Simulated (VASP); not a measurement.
# PtSe2 in VASP: notebook, part 2 of 2

VASP 6.6.1.

## Step 3: Single point, PBE+D3(BJ)

This run uses another cell than the first one.

File INCAR:

```
PREC = Accurate
ENCUT = 400
EDIFF = 1E-6
ISMEAR = 0
SIGMA = 0.02
LREAL = F
LASPH = T
NELM = 120
ALGO = Normal
ISIF = 2
LWAVE = F
LCHARG = T
LDIPOL = T
IDIPOL = 3
DIPOL = 0.5 0.5 0.500
GGA = PE
IVDW = 12
LELF = T
LVHAR = T
LVACPOTAV = T
NBANDS = 18
GGA_COMPAT = F
NELMDL = -8
```

File KPOINTS:

```
regular mesh
0
Gamma
  9 9 1
```

File POSCAR:

```
PtSe2
1.0
    3.5210000000      0.0000000000      0.0000000000
   -1.7605000000      3.0492754467      0.0000000000
    0.0000000000      0.0000000000     32.0000000000
Pt Se
1 2
Direct
    0.0000000000      0.0000000000      0.5000000000
    0.3333333333      0.6666666667      0.5387187500
    0.6666666667      0.3333333333      0.4612812500
```

Potentials or basis: VASP PAW PBE potentials, release 64 (Pt, Se).

The run is started by

```bash
$ cat potpaw_PBE.64/Pt/POTCAR potpaw_PBE.64/Se/POTCAR > POTCAR
$ mpirun -np 1 vasp_std > vasp.out
```

OUTCAR:

```text
PREC = Accurate
   ENCUT = 400
   EDIFF = 1E-6
   ISMEAR = 0
   LREAL = F
   LASPH = T
   NELM = 120
   ISIF = 2
   GGA = PE
   IVDW = 12
   NELMDL = -8
 IVDW          = 12

 ion  position               nearest neighbor table
   1  0.000  0.000  0.500-   2 2.38   3 2.38   2 2.38   3 2.38   3 2.38   2 2.38
   2  0.333  0.667  0.539-   1 2.38   1 2.38   1 2.38
   3  0.667  0.333  0.461-   1 2.38   1 2.38   1 2.38

  LATTYP: Found a hexagonal cell.
 ALAT       =     3.5210000000
 C/A-ratio  =     9.0883271798

  Lattice vectors:

 A1 = (   3.5210000000,   0.0000000000,   0.0000000000)
 A2 = (  -1.7605000000,   3.0492754467,   0.0000000000)
 A3 = (   0.0000000000,   0.0000000000,  32.0000000000)

Analysis of symmetry for initial positions (statically):
=====================================================================
 Subroutine PRICEL returns:
 Original cell was already a primitive cell.

 Routine SETGRP: Setting up the symmetry group for a
 hexagonal supercell.

 Subroutine GETGRP returns: Found 12 space group operations
 (whereof 12 operations were pure point group operations)
 out of a pool of 24 trial point group operations.
[... 159 lines left out ...]
 fundamental gap:      1.5776656072
 Fermi energy:        -3.4693704704

 k-point     1 :       0.0000    0.0000    0.0000
  band No.  band energies     occupation
      1     -18.9826      2.00000
      2     -16.3771      2.00000
      3      -9.9687      2.00000
      4      -9.9687      2.00000
      5      -9.7974      2.00000
      6      -7.3088      2.00000
[... 229 lines left out ...]
      5      -9.7375      2.00000
      6      -7.7005      2.00000
[... 10 lines left out ...]
     17       5.3838      0.00000
     18       5.9616      0.00000

------------------------ aborting loop because EDIFF is reached ----------------------------------------

 vacuum level on the upper side and lower side of the slab       (xc-potential included)        -0.101        -0.101

 Edisp (eV)   -1.00950

 E8    (eV) :    -0.4630

  FORCE on cell =-STRESS in cart. coord.  units (eV):
  Direction    XX          YY          ZZ          XY          YZ          ZX
  --------------------------------------------------------------------------------------
  -------------------------------------------------------------------------------------
  Total      10.65387    10.65387     7.51597     0.00000     0.00000    -0.00000
  in kB      49.68273    49.68273    35.04960     0.00000     0.00000    -0.00000
  external pressure =       44.81 kB  Pullay stress =        0.00 kB

 VOLUME and BASIS-vectors are now :
 -----------------------------------------------------------------------------
  energy-cutoff  :      400.00
  volume of cell :      343.57
      direct lattice vectors                 reciprocal lattice vectors
     3.521000000  0.000000000  0.000000000     0.284010224  0.163973379  0.000000000
    -1.760500000  3.049275447  0.000000000     0.000000000  0.327946759  0.000000000
     0.000000000  0.000000000 32.000000000     0.000000000  0.000000000  0.031250000

 POSITION                                       TOTAL-FORCE (eV/Angst)
 -----------------------------------------------------------------------------------
      0.00000      0.00000     16.00000        -0.000000      0.000000      0.000000
     -0.00000      2.03285     17.23900        -0.000000      0.000000      3.043833
      1.76050      1.01643     14.76100         0.000000     -0.000000     -3.043833
 -----------------------------------------------------------------------------------
    total drift:                               -0.000000      0.000000     -0.000000

  FREE ENERGIE OF THE ION-ELECTRON SYSTEM (eV)
  ---------------------------------------------------
  free  energy   TOTEN  =       -14.4406737108 eV

  energy  without entropy=      -14.4406737108  energy(sigma->0) =      -14.44067371

 vacuum level on the upper side and lower side of the slab         1.991         1.991
```

OSZICAR:

```text
N       E                     dE             d eps       ncg     rms          rms(c)
DAV:   1     0.173210999873E+03    0.17321E+03   -0.60243E+03   432   0.699E+02
DAV:   2     0.400604911599E+01   -0.16920E+03   -0.15660E+03   690   0.143E+02
DAV:   3    -0.140542384582E+02   -0.18060E+02   -0.17983E+02   560   0.620E+01
[... 17 lines left out ...]
DAV:  21    -0.134311733790E+02   -0.12065E-05   -0.27920E-07   468   0.289E-03    0.156E-03
DAV:  22    -0.134311747027E+02   -0.13237E-05   -0.50220E-08   422   0.164E-03    0.109E-03
DAV:  23    -0.134311760301E+02   -0.13274E-05   -0.25240E-08   434   0.656E-04    0.466E-04
DAV:  24    -0.134311774790E+02   -0.14489E-05   -0.71449E-08   416   0.971E-04    0.172E-03
DAV:  25    -0.134311777628E+02   -0.28378E-06   -0.68526E-09   454   0.345E-04
   1 F= -.14440674E+02 E0= -.14440674E+02  d E =-.713152E-14
```

stdout:

```text
POSCAR found type information on POSCAR PtSe
 POSCAR found :  2 types and       3 ions
 scaLAPACK will be used
 LDA part: xc-table for (Slater+PW92), standard interpolation
 POSCAR, INCAR and KPOINTS ok, starting setup
 FFT: planning ... GRIDC
 FFT: planning ... GRID_SOFT
 FFT: planning ... GRID
 WAVECAR not read
 entering main loop
```

Run time: 85 s. Hardware: 1 thread of Intel Xeon 8481C, shared host; peak memory 0.36 GiB.

What came out:

| Quantity | Value |
| --- | --- |
| Free energy | -14.4407 eV |
| Largest force | 3.044 eV/Å |
| Band gap on the k mesh | 1.58 eV (least direct gap 1.86 eV) |
| Dispersion energy per atom | -0.337 eV |
| Ionisation potential of the upper face | 5.56 eV |

Forces on the atoms (eV/Å):
```
Pt   0.000  0.000  0.000
Se   0.000  0.000  3.044
Se   0.000  0.000 -3.044
```

Caveat: spin-orbit coupling is left out, which moves the levels of the heavy elements.
